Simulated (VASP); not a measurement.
A run of VASP 6.6.1 is set up as follows.

Contents of INCAR:

```
ALGO = Normal ; DIPOL = 0.5 0.5 0.334
EDIFF = 1E-7 ; ENCUT = 520
GGA = PE ; IDIPOL = 3
ISIF = 2 ; ISMEAR = 0
ISPIN = 2 ; LASPH = T
LCHARG = F ; LDIPOL = T
LORBIT = 11 ; LREAL = F
LWAVE = F ; MAGMOM = 0 0 0 0 0 0 2
NBANDS = 27 ; NELM = 150
PREC = Accurate ; SIGMA = 0.05
```

KPOINTS

```
k-points
0
Gamma
  9 9 1
```

Contents of POSCAR:

```
Mg3CO3
1.0
    3.0085896345      0.0000000000      0.0000000000
   -1.5042948172      2.6055150530      0.0000000000
    0.0000000000      0.0000000000     23.0789991983
O Mg C
3 3 1
Direct
    0.3333333333      0.6666666667      0.1733177408
    0.0000000000      0.0000000000      0.2797566348
    0.6666666667      0.3333333333      0.3878522578
    0.6666666667      0.3333333333      0.2265371878
    0.3333333333      0.6666666667      0.3281901435
    0.0000000000      0.0000000000      0.4367173425
    0.4444444444     -0.4444444444      0.5060444388
```

Potentials or basis: VASP PAW PBE potentials, release 64 (O, Mg, C).

Command:

```console
$ cat potpaw_PBE.64/O/POTCAR potpaw_PBE.64/Mg/POTCAR potpaw_PBE.64/C/POTCAR > POTCAR
$ mpirun -np 1 vasp_std > vasp.out
```

(1) Estimate the net moment.

(2) Estimate the largest force.

(3) Predict the site moments.

## Answers

(1) 1.13 μB per cell.

(2) 2.505 eV/Å.

(3) O +0.01, +0.05 (each value once); Mg -0.00, +0.00, +0.03; C +0.50 μB.

Caveat: a moment this small can come from the mesh or the smearing.

The PBE single point behind this (7 atoms in its input) needed 35 min of wall time on one MPI rank of Intel Xeon 8259CL. The host was shared with other jobs.
